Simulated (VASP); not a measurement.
A run of VASP 6.6.1:

INCAR

```
SYSTEM = H2C32O
ALGO     = Normal         ! electronic algorithm
EDIFF    = 1E-6           ! SCF threshold, eV
ENCUT    = 520            ! plane-wave cutoff, eV
GGA      = PE             ! functional
ISIF     = 2              ! what is computed and relaxed
ISMEAR   = -1             ! smearing method
LASPH    = .TRUE.         ! aspherical terms in the spheres
LCHARG   = .FALSE.        ! write CHGCAR
LREAL    = Auto         
LWAVE    = .FALSE.        ! write WAVECAR
NBANDS   = 91             ! bands
NELM     = 80             ! most SCF steps
PREC     = Accurate       ! precision mode
SIGMA    = 0.05           ! smearing width, eV
```

The input KPOINTS:

```
k-points
0
G
  2 2 1
  0 0 0
```

The input POSCAR:

```
H2C32O
1.0
    9.8640000000      0.0000000000      0.0000000000
   -4.9320000000      8.5424750000      0.0000000000
    0.0000000000      0.0000000000     13.0000000000
C O H
32 1 2
Direct
   -0.0006245562     -0.0003285933      0.0613910769
    0.1660416920      0.0830408049      0.0613447692
   -0.0006157911      0.2497680122      0.0612937692
    0.1660512926      0.3330772405      0.0612774615
   -0.0006323699      0.4997405319      0.0612138462
    0.1660172912      0.5830469507      0.0612270769
   -0.0006492106      0.7496902244      0.0612950000
    0.1660078927      0.8330245040      0.0613026923
    0.2493360120     -0.0003164188      0.0613303846
    0.4159877030      0.0830384637      0.0613392308
    0.2493624748      0.2497152172      0.0613064615
    0.4160200057      0.3330566376      0.0612943846
    0.2493600214      0.4997366688      0.0612443846
    0.4160084939      0.5830344250      0.0612618462
    0.2493288404      0.7496887026      0.0612770769
    0.4159785298      0.8329978139      0.0613253077
    0.4992782308     -0.0003352658      0.0613813846
    0.6659795048      0.0830326106      0.0614093846
    0.4993355153      0.2497138124      0.0613134615
    0.6660044870      0.3330777087      0.0613052308
    0.4993466189      0.4997129052      0.0612710000
    0.6660051630      0.5830316155      0.0612759231
    0.4993195530      0.7496794547      0.0612970769
    0.6659756550      0.8329738161      0.0613290000
    0.7493120521     -0.0003570394      0.0613929231
    0.9160385462      0.0830430291      0.0614037692
    0.7493680571      0.2497645003      0.0613280769
    0.9160514584      0.3331039307      0.0612406923
    0.7493572673      0.4997333911      0.0612721538
    0.9160168647      0.5830428535      0.0612506154
    0.7493388421      0.7496791035      0.0613038462
    0.9160053450      0.8329993357      0.0613397692
    0.8558229324      0.1792624503      0.3425949231
    0.7738488685      0.1740629033      0.2986203846
    0.9137632154      0.1477026272      0.2977155385
```

Potentials or basis: VASP PAW PBE potentials, release 64 (C, O, H).

Command:

```sh
$ cat potpaw_PBE.64/C/POTCAR potpaw_PBE.64/O/POTCAR potpaw_PBE.64/H/POTCAR > POTCAR
$ mpirun -np 1 vasp_std > vasp.out
```

Hardware: 1 thread of Intel(R) Xeon(R) 6975P-C (Granite Rapids), on a shared host.

Question: Estimate the wall time of this run.

Answer: Wall time 12 min on 1 thread of Intel(R) Xeon(R) 6975P-C (Granite Rapids) (shared host), peak memory 1.2 GiB. Counts: scf iterations 22, k points 4.
